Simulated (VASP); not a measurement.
Here is a VASP 6.6.1 calculation.

The input INCAR:

```
PREC = Accurate ; ENCUT = 500
EDIFF = 1E-6 ; ISMEAR = 0
SIGMA = 0.01 ; LREAL = F
LASPH = T ; NELM = 120
ALGO = Normal ; ISIF = 2
LWAVE = F ; LCHARG = T
GGA = CA ; LELF = T
LVHAR = T ; NBANDS = 17
GGA_COMPAT = F
```

Contents of KPOINTS:

```
Automatic mesh
0
Gamma
  10 10 10
```

POSCAR

```
SnTe
1.0
    0.0000000000      3.1177614830      3.1177614830
    3.1177614830      0.0000000000      3.1177614830
    3.1177614830      3.1177614830      0.0000000000
Sn Te
1 1
Direct
    0.0000000000      0.0000000000      0.0000000000
    0.5000000000      0.5000000000      0.5000000000
```

Potentials or basis: VASP PAW LDA potentials, release 64 (Sn_d, Te).

Launch:

```console
$ cat potpaw_LDA.64/Sn_d/POTCAR potpaw_LDA.64/Te/POTCAR > POTCAR
$ mpirun -np 1 vasp_std > vasp.out
```

(1) What does it give for the pressure?

(2) Estimate the band gap on the k mesh.

Answers

(1) 0.0 GPa.

(2) 0.21 eV.

Caveat: semilocal functionals underestimate gaps, and a narrow one can read as zero; spin-orbit coupling is left out, which moves the levels of the heavy elements.

Cost: the LDA single point behind this (2 atoms in its input) took 29 s of wall time on one MPI rank of Intel Xeon 8481C. The host was shared with other jobs, which can slow a run.
